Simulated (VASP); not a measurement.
Write the native input for VASP 6.6.1 that does the following.

- Task: single point
- Functional: PBEsol
- Potentials or basis: VASP PAW PBE potentials, release 64 (Ag)
- Cutoff: 520 eV
- k mesh: 18 × 18 × 14
- Occupations: gaussian, width 0.1 eV
- Spin: no spin polarisation
- Dipole correction: no
- Further INCAR settings: ALGO = Fast; EDIFF = 1e-06; NBANDS = 18

The structure of Ag lies in POSCAR:

```
Ag
1.0
    2.0880346136      2.0880346136      0.0000000000
   -2.0880346136      2.0880346136      0.0000000000
    0.0000000000      0.0000000000      3.9814562923
Ag
2
Direct
    0.0000000000      0.0000000000      0.0000000000
    0.5000000000      0.5000000000      0.5000000000
```

This cell differs from its parent crystal: biaxial strain in the a-b plane: +3.0 %.

These files were run (other wordings do the same):

INCAR

```
ALGO = Fast
EDIFF = 1E-6
ENCUT = 520
GGA = PS
ISIF = 2
ISMEAR = 0
LASPH = T
LCHARG = F
LREAL = F
LWAVE = F
NBANDS = 18
NELM = 100
PREC = Accurate
SIGMA = 0.1
```

KPOINTS

```
k-points
0
Gamma
  18 18 14
```

Potentials or basis: VASP PAW PBE potentials, release 64 (Ag).

The run is started by

```bash
$ cat potpaw_PBE.64/Ag/POTCAR > POTCAR
$ mpirun -np 1 vasp_std > vasp.out
```

Results of the run:

```json
{
 "Pressure": "-4.6 GPa",
 "Band gap on the k mesh": "zero (bands 11 and 12 overlap by 9.28 eV)"
}
```

Caveat: the cell differs from its parent crystal (biaxial strain in the a-b plane: +3.0 %); the cell stands under tension; the PAW data sets were made with another functional, which shifts forces and pressure a little.

It took 56 s on 1 thread of Intel(R) Xeon(R) 6975P-C (Granite Rapids), with other jobs on the host, peak memory 0.32 GiB.
